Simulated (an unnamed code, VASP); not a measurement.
**Two plane-wave programs on P**

```
P
1.0
     3.34914    0.00000    0.00000
     0.00000    9.89556    0.00000
     0.00000    0.00000    4.05959
P
8
Direct
  0.00000 0.89025 0.93237
  0.50000 0.89025 0.56763
  0.50000 0.60975 0.06763
  0.00000 0.60975 0.43237
  0.50000 0.39025 0.93237
  0.00000 0.39025 0.56763
  0.00000 0.10975 0.06763
  0.50000 0.10975 0.43237
```

Change from the starting cell: strain along c alone, the other axes held, atoms relaxed: +6.0 %.

Alike in both runs: functional PBEsol; dispersion D3(BJ); k mesh 10 × 4 × 10; occupations gaussian, width 0.1 eV; no spin polarisation.

The unnamed code relaxed the structure, and its values are those at the end. VASP's run is a single point on that final structure, the one shown.

|  | VASP | unnamed code |
| --- | --- | --- |
| version | VASP 6.6.1 | unnamed code |
| potentials or method | VASP PAW PBE potentials, release 64 (P) | scalar-relativistic, plane waves, PAW |
| plane-wave cutoff (eV) | 520 | 420 |
| valence electrons in the cell | 40 | 40 |

```tsv
	VASP	unnamed code	unnamed code less VASP
gap on the k mesh at the Fermi level (eV)	none	none	-
pressure (GPa)	-1.9	-1.8	+0.06
rms of the force components (eV/Å)	0.020	0.003	-0.0168
```

VASP's potentials were made for PBE, not for PBEsol. A gap of «none» marks a metal or a gap that the smearing closes. The unnamed code's warnings: stress scf threshold loose.

Time and hardware:

- unnamed code: 92 s of wall time on 1 thread of an Arm Neoverse V2, started by `dft run input.yaml --threads 1 --pin off --max-ram 2560MiB --backend cpu --events-out ev --progress --plain --runs-dir out`.

Each run was timed once on a shared host, so it is rough. The unnamed code's time covers its whole relaxation, of 4 steps. The unnamed code was a development build.
